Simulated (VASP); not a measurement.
Set up this calculation in VASP 6.6.1, as the native input.

- Task: single point
- Functional: LDA
- Potentials or basis: VASP PAW LDA potentials, release 64 (Co)
- Cutoff: 520 eV
- k mesh: 11 × 11 × 15
- Occupations: fermi-dirac, width 0.1 eV
- Spin: no spin polarisation
- Dipole correction: no
- Further INCAR settings: ALGO = Normal; EDIFF = 1e-06; NBANDS = 20

The structure of Co lies in POSCAR:

```
Co
1.0
    3.8165600701      0.0000000000      0.0000000000
   -1.9082800351      3.3052379758      0.0000000000
    0.0000000000      0.0000000000      2.3364785408
Co
3
Direct
    0.0000000000      0.0000000000      0.0000000000
    0.3333333333      0.6666666667      0.5000000000
    0.6666666667      0.3333333333      0.5000000000
```

One way to write it, as run:

INCAR

```
PREC = Accurate ; ENCUT = 520
EDIFF = 1E-6 ; ISMEAR = -1
SIGMA = 0.1 ; LREAL = F
LASPH = T ; NELM = 60
ALGO = Normal ; ISIF = 2
LWAVE = F ; LCHARG = F
NBANDS = 20
```

KPOINTS

```
regular mesh
0
Gamma
  11 11 15
```

Potentials or basis: VASP PAW LDA potentials, release 64 (Co).

Command:

```bash
$ cat potpaw_LDA.64/Co/POTCAR > POTCAR
$ mpirun -np 1 vasp_std > vasp.out
```

Results of the run:

- Pressure: -0.7 GPa

Caveat: the run has no spin polarisation.

It took 75 s on 1 thread of Intel(R) Xeon(R) Platinum 8488C (Sapphire Rapids) (shared host), peak memory 0.17 GiB.
